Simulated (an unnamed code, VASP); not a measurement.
**One calculation of Al2P3, two programs**

```
Al P
1.0
     7.44525    0.00000    0.00000
     0.00000    7.44525    0.00000
     0.00000    0.00000    3.74036
Al P
4 6
Cartesian
  6.5518 2.8292 0.0000
  4.6161 6.5518 0.0000
  0.8934 4.6161 0.0000
  2.8292 0.8934 0.0000
  3.7226 3.7226 0.0000
  0.0000 0.0000 0.0000
  5.0628 1.3401 1.8702
  6.1051 5.0628 1.8702
  2.3825 6.1051 1.8702
  1.3401 2.3825 1.8702
```

Change from the starting cell: species swapped into the Zr3Ga2 type (P4/mbm, No. 127).

Alike in both runs: task relaxation of cell and atoms; functional PBE; k mesh 4 × 4 × 4; occupations gaussian, width 0.1 eV; no spin polarisation.

|  | VASP | unnamed code |
| --- | --- | --- |
| version | VASP 6.6.1 | unnamed code |
| potentials or method | VASP PAW PBE potentials, release 64 (Al, P), cutoff 600 eV | scalar-relativistic, plane waves, PAW |
| valence electrons in the cell | 42 | 42 |

```tsv
	VASP	unnamed code	unnamed code less VASP
gap on the k mesh at the Fermi level, each at its own relaxed structure (eV)	none	none	-
relaxed volume (Å³/atom)	15.19	15.23	+0.044
relaxed cell length with the largest relative difference (Å)	7.280	7.287	+0.0074
```

A gap of «none» marks a metal or a gap that the smearing closes.

The k mesh is coarse, so the values compare programs but aren't converged. Noted on VASP's run: the volume moved by over 15 %.

Time and hardware:

|  | VASP | unnamed code |
| --- | --- | --- |
| wall time | not given | 47 s |
| run on | 1 core | 1 thread |
| processor | Intel Xeon Platinum 8488C (Sapphire Rapids) | AMD EPYC 9R45 (Zen 5) |
| launch command | `mpirun -np 1 vasp_std > vasp.out` | `dft run input.yaml --threads 1 --pin off --max-ram 2560MiB --backend cpu --events-out ev --progress --plain --runs-dir out` |

Each run was timed once on a shared host, so it is rough. The unnamed code's time covers its whole relaxation, of 14 steps. The unnamed code was a development build.
